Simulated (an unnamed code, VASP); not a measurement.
# Two plane-wave programs on PtSe2

```
Pt Se
1.0
     3.70279    0.00000    0.00000
    -1.85139    3.20671    0.00000
     0.00000    0.00000   30.06206
Pt Se
1 2
Direct
  0.00000 0.00000 0.29938
  0.33333 0.66667 0.34324
  0.66667 0.33333 0.25553
```

Alike in both runs: task single point; functional LDA; k mesh 12 × 12 × 1; no spin polarisation.

|  | VASP | unnamed code |
| --- | --- | --- |
| version | VASP 6.6.1 | unnamed code |
| potentials or method | VASP PAW LDA potentials, release 64 (Pt, Se) | plane waves, PAW |
| plane-wave cutoff (eV) | 520 | 420 |
| occupations | gaussian, width 0.01 eV | fixed |
| valence electrons in the cell | 22 | 50 |

|  | VASP | unnamed code | unnamed code less VASP |
| --- | --- | --- | --- |
| gap on the k mesh at the Fermi level (eV) | 1.31 | 1.32 | +0.011 |
| rms of the force components (eV/Å) | 0.232 | 0.253 | +0.0205 |

LDA's correlation is that of Perdew and Zunger in VASP and of Perdew and Wang (1992) in the unnamed code. Atom by atom the forces differ by 0.020 eV/Å (rms over components). VASP's potentials hold 22 valence electrons a cell and the unnamed code's 50, so a difference there can come from the potentials and not from the codes.

Spin-orbit coupling is off throughout.

How long it took:

- unnamed code: 6.3 s of wall time on 2 threads of an AMD EPYC 7R13 (Zen 3), started by `dft run input.yaml --threads 2 --pin off --max-ram 29491MiB --backend cpu --events-out ev --progress --plain --runs-dir out`.

Each time is that of a single run on a shared host, so it is rough. A run may also have computed things that aren't shown. The unnamed code was a development build.
